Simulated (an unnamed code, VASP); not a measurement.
# Two plane-wave programs on SiO2

File INCAR:

```
SYSTEM = SiO2
  PREC = Accurate
  ENCUT = 520
  EDIFF = 1E-6
  ISMEAR = 0
  SIGMA = 0.02
  LREAL = .FALSE.
  LASPH = .TRUE.
  NELM = 80
  ALGO = Normal
  ISIF = 2
  LWAVE = .FALSE.
  LCHARG = .FALSE.
  GGA = PS
  NBANDS = 25
```

Contents of KPOINTS:

```
regular mesh
0
G
  1 1 1
  0 0 0
```

The input POSCAR:

```
SiO2
1.0
   -2.3885848797      2.4146137571      3.7697606263
    2.3704856368     -2.3478870885      3.7159729780
    2.4211115729      2.3804137817     -3.7274496093
Si O
2 4
Direct
   -0.0307515946     -0.0022305666     -0.0007496808
    0.7266070421      0.2897720004      0.5390523173
    0.9500067252      0.6383290985      0.8484468233
    0.3664321211      0.2330867362      0.3625046623
    0.7375185214      0.1218099156      0.1393711296
    0.8822663358      0.0196771364      0.6449320950
```

Input for the unnamed code:

```yaml
crystal:
  lattice:
    - [-2.3885848797, 2.4146137571, 3.7697606263]
    - [2.3704856368, -2.3478870885, 3.715972978]
    - [2.4211115729, 2.3804137817, -3.7274496093]
  atoms:
    - { symbol: Si, position: [-0.0307515946, -0.0022305666, -0.0007496808] }
    - { symbol: Si, position: [0.7266070421, 0.2897720004, 0.5390523173] }
    - { symbol: O, position: [0.9500067252, 0.6383290985, 0.8484468233] }
    - { symbol: O, position: [0.3664321211, 0.2330867362, 0.3625046623] }
    - { symbol: O, position: [0.7375185214, 0.1218099156, 0.1393711296] }
    - { symbol: O, position: [0.8822663358, 0.0196771364, 0.644932095] }
basis:
  ecutwfc: 420
kpoints:
  mp_grid: { grid: [1, 1, 1] }
hamiltonian:
  xc: pbesol
scf:
  occupations: { method: gaussian, width: 0.02 }
output:
  forces: true
  stress: true
  eigenvalues: true
```

Change from the starting cell: kmesh displaced: [1, 1, 1] Gamma-centred.

Alike in both runs: task single point; functional PBEsol; k mesh 1 × 1 × 1; occupations gaussian, width 0.02 eV; no spin polarisation.

|  | VASP | unnamed code |
| --- | --- | --- |
| version | VASP 6.6.1 | unnamed code |
| potentials or method | VASP PAW PBE potentials, release 64 (Si, O), cutoff 520 eV | scalar-relativistic, plane waves, PAW |
| valence electrons in the cell | 32 | 32 |

The unnamed code gave:

| Item | Value |
| --- | --- |
| gap on the k mesh at the Fermi level (eV) | 5.50 |
| least direct gap on the mesh (eV) | 5.50 |
| pressure (GPa) | 10.2 |
| traceless stress, the component that is largest in VASP (GPa) | 13.52 |
| rms of the force components (eV/Å) | 2.926 |

Q: What did VASP give for the same quantities?

A: gap on the k mesh at the Fermi level (eV): 5.50; least direct gap on the mesh (eV): 5.50; pressure (GPa): 10.7; traceless stress, the component that is largest in VASP (GPa): 13.56; rms of the force components (eV/Å): 2.954.

VASP's potentials were made for PBE, not for PBEsol. Atom by atom the forces differ by 0.046 eV/Å (rms over components). The functional is the same, so the differences come from potentials, cutoffs and numerics.

The k mesh is coarse, so the values compare programs but aren't converged.

How long it took:

|  | unnamed code | VASP |
| --- | --- | --- |
| wall time | 0.84 s | not given |
| run on | 1 thread | 1 core |
| processor | Arm Neoverse V1 | Intel Xeon Platinum 8488C (Sapphire Rapids) |
| launch command | `dft run input.yaml --threads 1 --pin off --max-ram 2560MiB --backend cpu --events-out ev --progress --plain --runs-dir out` | `mpirun -np 1 vasp_gam > vasp.out` |

Each run was timed once on a host shared with other jobs, which can slow it. A run may also have computed things that aren't shown. The unnamed code was a development build. These times show the scale of the cost.
